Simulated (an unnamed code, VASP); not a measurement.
Two plane-wave programs on Ir

File INCAR:

```
SYSTEM = Ir
PREC = Accurate
ENCUT = 500
EDIFF = 1E-6
ISMEAR = 0
SIGMA = 0.15
LREAL = .False.
LASPH = .True.
NELM = 120
ALGO = Normal
ISIF = 2
LWAVE = .False.
LCHARG = .False.
GGA = CA
NBANDS = 14
GGA_COMPAT = .False.
```

The input KPOINTS:

```
Automatic mesh
0
Gamma
  22 22 22
  0 0 0
```

The input POSCAR:

```
Ir
1.0
    0.0000000000      1.9052184861      2.0582075306
    1.9052184861      0.0000000000      2.0582075306
    1.9052184861      1.9052184861      0.0000000000
Ir
1
Direct
    0.0000000000      0.0000000000      0.0000000000
```

Input for the unnamed code:

```yaml
crystal:
  lattice:
    - [0.0, 1.9052184861, 2.0582075306]
    - [1.9052184861, 0.0, 2.0582075306]
    - [1.9052184861, 1.9052184861, 0.0]
  atoms:
    - { symbol: Ir, position: [0.0, 0.0, 0.0] }
basis:
  ecutwfc: 420
kpoints:
  mp_grid: { grid: [22, 22, 22] }
hamiltonian:
  xc: lda
  pseudopotentials: { kind: paw, paw: { folder: soft_1 } }
scf:
  occupations: { method: gaussian, width: 0.15 }
output:
  forces: true
  stress: true
  eigenvalues: true
```

Alike in both runs: task single point; functional LDA; k mesh 22 × 22 × 22; occupations gaussian, width 0.15 eV; no spin polarisation.

|  | VASP | unnamed code |
| --- | --- | --- |
| version | VASP 6.6.1 | unnamed code |
| potentials or method | VASP PAW LDA potentials, release 64 (Ir_sv_GW), cutoff 500 eV | scalar-relativistic, plane waves, PAW |
| valence electrons in the cell | 17 | 17 |

The unnamed code gave:

- gap on the k mesh at the Fermi level (eV): none
- pressure (GPa): -24.2
- traceless stress, the component that is largest in VASP (GPa): -16.45

What did VASP give for the same quantities?

gap on the k mesh at the Fermi level (eV): none; pressure (GPa): -26.0; traceless stress, the component that is largest in VASP (GPa): -16.45.

LDA's correlation is that of Perdew and Zunger in VASP and of Perdew and Wang (1992) in the unnamed code. A gap of «none» marks a metal or a gap that the smearing closes.

Neither program's run includes spin-orbit coupling.

How long it took:

|  | unnamed code | VASP |
| --- | --- | --- |
| wall time | 9.2 s | not given |
| run on | 1 thread | 1 core |
| processor | Intel Xeon Platinum 8223CL (Skylake/Cascade Lake) | Intel Xeon 6975P-C (Granite Rapids) |
| launch command | `dft run input.yaml --threads 1 --pin off --max-ram 2048MiB --backend cpu --events-out ev --progress --plain --runs-dir out` | `mpirun -np 1 vasp_std > vasp.out` |

Each time is that of a single run on a host shared with other jobs, which can slow it. A run may also have computed things that aren't shown. The unnamed code was a development build.
